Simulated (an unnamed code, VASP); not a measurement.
TiB2: VASP beside the unnamed code

The input INCAR:

```
SYSTEM = TiB2
PREC = Accurate
ENCUT = 600
EDIFF = 1E-6
ISMEAR = 0
SIGMA = 0.1
LREAL = .FALSE.
LASPH = .TRUE.
NELM = 80
ALGO = Normal
ISIF = 3
LWAVE = .FALSE.
LCHARG = .FALSE.
GGA = PE
IBRION = 2
NSW = 90
EDIFFG = -0.04
```

The input KPOINTS:

```
regular mesh
0
G
  4 4 4
  0 0 0
```

POSCAR

```
TiB2
1.0
    0.0000000000      3.2600973100      3.2600973100
    3.2600973100      0.0000000000      3.2600973100
    3.2600973100      3.2600973100      0.0000000000
Ti B
2 4
Direct
    0.7500000000      0.7500000000      0.7500000000
    0.5000000000      0.5000000000      0.5000000000
    0.6250000000      0.6250000000      0.6250000000
    0.6250000000      0.6250000000      0.1250000000
    0.6250000000      0.1250000000      0.6250000000
    0.1250000000      0.6250000000      0.6250000000
```

Input for the unnamed code:

```yaml
crystal:
  lattice:
    - [0.0, 3.26009731, 3.26009731]
    - [3.26009731, 0.0, 3.26009731]
    - [3.26009731, 3.26009731, 0.0]
  atoms:
    - { symbol: Ti, position: [0.75, 0.75, 0.75] }
    - { symbol: Ti, position: [0.5, 0.5, 0.5] }
    - { symbol: B, position: [0.625, 0.625, 0.625] }
    - { symbol: B, position: [0.625, 0.625, 0.125] }
    - { symbol: B, position: [0.625, 0.125, 0.625] }
    - { symbol: B, position: [0.125, 0.625, 0.625] }
basis:
  ecutwfc: 420
kpoints:
  mp_grid: { grid: [4, 4, 4] }
hamiltonian:
  xc: pbe
scf:
  occupations: { method: gaussian, width: 0.1 }
  lower_state_search: "off"
output:
  forces: true
  stress: true
  eigenvalues: true
relax:
  adjacent_minimum: "off"
  f_tol: 0.04
  max_steps: 70
  cell: { stress_tol: 0.4 }
```

Alike in both runs: task relaxation of cell and atoms; functional PBE; k mesh 4 × 4 × 4; occupations gaussian, width 0.1 eV; no spin polarisation.

|  | VASP | unnamed code |
| --- | --- | --- |
| version | VASP 6.6.1 | unnamed code |
| potentials or method | VASP PAW PBE potentials, release 64 (Ti_sv, B), cutoff 600 eV | scalar-relativistic, plane waves, PAW |
| valence electrons in the cell | 36 | 36 |

The unnamed code gave:

```
gap on the k mesh at the Fermi level, each at its own relaxed structure (eV) : none
relaxed volume (Å³/atom)                                                     : 43.12
relaxed cell length with the largest relative difference (Å)                 : 7.153
```

Question: Estimate VASP's values.

Answer: gap on the k mesh at the Fermi level, each at its own relaxed structure (eV): none; relaxed volume (Å³/atom): 41.26; relaxed cell length with the largest relative difference (Å): 7.048.

A gap of «none» marks a metal or a gap that the smearing closes.

The k mesh is coarse, so the values compare programs but aren't converged. Noted on VASP's run: the volume moved by over 15 %.

Run times:

|  | VASP | unnamed code |
| --- | --- | --- |
| wall time | not given | 55 s |
| run on | 1 core | 1 thread |
| processor | Intel Xeon 6975P-C | Intel Xeon at 2.7 GHz |
| launch command | `mpirun -np 1 vasp_std > vasp.out` | `dft run input.yaml --threads 1 --pin off --max-ram 2560MiB --backend cpu --events-out ev --progress --plain --runs-dir out` |

Each time is that of a single run on a host shared with other jobs, which can slow it. The unnamed code's time covers its whole relaxation, of 18 steps. The unnamed code was a development build. These times show the scale of the cost.
